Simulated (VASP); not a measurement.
## EuAl4Si2Rh: single point with PBEsol

The system is EuAl4Si2Rh.

```xyz
8
Lattice="4.1899 0.0000 0.0000 0.0000 4.1899 0.0000 0.0000 0.0000 8.3165" Properties=species:S:1:pos:R:3 pbc="T T T"
Eu    0.0000    0.0000    4.1583
Al    0.0000    2.0949    1.3972
Al    2.0949    0.0000    1.3972
Al    0.0000    2.0949    6.9194
Al    2.0949    0.0000    6.9194
Si    2.0949    2.0949    2.9723
Si    2.0949    2.0949    5.3442
Rh    0.0000    0.0000    0.0000
```

- Program: VASP 6.6.1
- Task: single point
- Functional: PBEsol
- Potentials or basis: VASP PAW PBE potentials, release 64 (Eu, Al, Si, Rh_pv)
- Cutoff: 600 eV
- k mesh: 4 × 4 × 2
- Occupations: gaussian, width 0.1 eV
- Spin: collinear spin, ferromagnetic start
- Starting moments: [7.0, 0.0, 0.0, 0.0, 0.0, 0.0, 0.0, 0.0] μB
- Dipole correction: no
- Further INCAR settings: ALGO = Normal; EDIFF = 1e-06; NBANDS = 40

```
Pressure                                              : -3.4 GPa
Largest force                                         : 0.088 eV/Å
Net moment                                            : 6.93 μB per cell
Site moments                                          : Eu +6.52; Al +0.00; Si -0.01; Rh -0.01 μB
Valence electrons inside the program's atomic spheres : Eu 14.72; Al 0.77; Si 1.68; Rh 14.12
```

Forces in eV/Å, atoms in the order of the input:
```
Eu   0.000  0.000  0.000
Al   0.000  0.000 -0.088
Al   0.000  0.000 -0.088
Al   0.000  0.000  0.088
Al   0.000  0.000  0.088
Si   0.000  0.000 -0.029
Si   0.000  0.000  0.029
Rh   0.000  0.000  0.000
```

Stress tensor (GPa, compression positive):
```
-3.11  0.00  0.00
 0.00 -3.11  0.00
 0.00  0.00 -3.88
```

Levels at points of the mesh, in eV from the Fermi level:
Spin up:
```tsv
k point	band 25	band 26	band 27	band 28	band 29	band 30	band 31	band 32	band 33	band 34
(0.00, 0.00, 0.00)	-0.64	-0.46	-0.35	-0.35	-0.30	0.44	0.49	0.76	0.76	1.35
(0.50, 0.00, 0.00)	-0.45	-0.40	-0.38	-0.07	0.06	0.63	0.76	0.89	0.92	1.36
(0.50, 0.50, 0.00)	-0.49	-0.49	-0.47	-0.47	-0.40	-0.37	1.02	1.06	2.42	2.71
(0.00, 0.00, 0.50)	-0.46	-0.41	-0.26	-0.26	-0.22	0.72	0.84	1.32	1.33	1.33
(0.50, 0.00, 0.50)	-0.42	-0.40	-0.40	-0.32	0.02	0.09	0.20	1.39	2.13	2.48
(0.50, 0.50, 0.50)	-0.50	-0.49	-0.48	-0.48	-0.40	-0.38	0.78	1.59	1.59	3.13
```
Spin down:
| k point | band 20 | band 21 | band 22 | band 23 | band 24 | band 25 |
| --- | --- | --- | --- | --- | --- | --- |
| (0.00, 0.00, 0.00) | -1.21 | -1.13 | -1.13 | 0.01 | 0.52 | 0.52 |
| (0.50, 0.00, 0.00) | -2.09 | -0.86 | 0.28 | 0.42 | 0.54 | 0.81 |
| (0.50, 0.50, 0.00) | -2.62 | -2.37 | -2.36 | -2.18 | 0.80 | 1.42 |
| (0.00, 0.00, 0.50) | -1.57 | -1.43 | -0.11 | 0.43 | 0.91 | 1.45 |
| (0.50, 0.00, 0.50) | -2.20 | -1.76 | -0.48 | 0.17 | 0.40 | 1.29 |
| (0.50, 0.50, 0.50) | -2.80 | -2.36 | -2.36 | -2.17 | 0.64 | 1.55 |

Run time: 6.5 min on 1 thread of Intel Xeon 8481C, with other jobs on the host, peak memory 0.46 GiB.

Caveat: the k points lie up to 0.38 Å⁻¹ apart; the PAW data sets were made with another functional, which shifts forces and pressure a little; spin-orbit coupling is left out, which moves the levels of the heavy elements; semilocal functionals describe open f shells poorly, which spoils levels, moments and volumes. The state reached can hang on the start; a lower one may exist.
